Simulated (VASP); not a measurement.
Here is a VASP 6.6.1 calculation.

Contents of INCAR:

```
ALGO = Normal
EDIFF = 1E-6
EDIFFG = -0.005
ENCUT = 600
GGA = PE
IBRION = 2
ISIF = 3
ISMEAR = -1
LASPH = T
LCHARG = F
LREAL = F
LWAVE = F
NELM = 100
NSW = 60
PREC = Accurate
PSTRESS = 1200.0
SIGMA = 0.08
```

File KPOINTS:

```
k-points
0
Gamma
  15 15 15
```

POSCAR

```
P
1.0
    0.0000000000      2.1298181991      2.1298181991
    2.1298181991      0.0000000000      2.1298181991
    2.1298181991      2.1298181991      0.0000000000
P
2
Direct
   -0.1250000000     -0.1250000000     -0.1250000000
    0.1250000000      0.1250000000      0.1250000000
```

Potentials or basis: VASP PAW PBE potentials, release 64 (P).

The run is started by

```console
$ cat potpaw_PBE.64/P/POTCAR > POTCAR
$ mpirun -np 1 vasp_std > vasp.out
```

(1) What does it give for the relaxed volume?

(2) Predict the relaxed cell.

(3) What does it give for the band gap on the k mesh?

## Answers

(1) 10.95 Å³/atom.

(2) a = 3.140 Å, b = 3.140 Å, c = 3.140 Å, α = 60.00°, β = 60.00°, γ = 60.00°.

(3) zero (bands 5 and 6 overlap by 3.91 eV).

Caveat: the cell is relaxed towards a set pressure, so the run minimises the enthalpy, not the energy.

Run time: the PBE cell relaxation behind this (2 atoms in its input) needed 64 s (wall time) on one MPI rank of virtual AMD Turin. The host was shared with other jobs.
